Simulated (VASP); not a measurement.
A run of VASP 6.6.1 is set up as follows.

File INCAR:

```
SYSTEM = Sn
ALGO     = Normal         ! electronic algorithm
EDIFF    = 1E-6           ! SCF threshold, eV
ENCUT    = 520            ! plane-wave cutoff, eV
GGA      = PE             ! functional
ISIF     = 2              ! what is computed and relaxed
ISMEAR   = -1             ! smearing method
LASPH    = .TRUE.         ! aspherical terms in the spheres
LCHARG   = .FALSE.        ! write CHGCAR
LREAL    = .FALSE.        ! projectors in reciprocal space
LWAVE    = .FALSE.        ! write WAVECAR
NBANDS   = 13             ! bands
NELM     = 100            ! most SCF steps
PREC     = Accurate       ! precision mode
SIGMA    = 0.03           ! smearing width, eV
```

The input KPOINTS:

```
k-points
0
G
  14 14 14
  0 0 0
```

The input POSCAR:

```
Sn
1.0
    3.1078470968      0.0000000000      0.0000000000
    0.0000000000      3.1078470968      0.0000000000
    0.0000000000      0.0000000000      3.1078470968
Sn
1
Direct
    0.0000000000      0.0000000000      0.0000000000
```

Potentials or basis: VASP PAW PBE potentials, release 64 (Sn_d).

The run is started by

```sh
$ cat potpaw_PBE.64/Sn_d/POTCAR > POTCAR
$ mpirun -np 1 vasp_std > vasp.out
```

Question: Estimate the band gap on the k mesh.

Answer: Zero (band 7 reaches 11.89 eV, above the bottom of band 8 at 4.67 eV).

Question: What does it give for the pressure?

Answer: -0.9 GPa.

Caveat: spin-orbit coupling is left out, which moves the levels of the heavy elements.

Cost: the PBE single point behind this took 8.2 s on one MPI rank of Intel Xeon 6975P-C (Granite Rapids). The host was shared with other jobs.
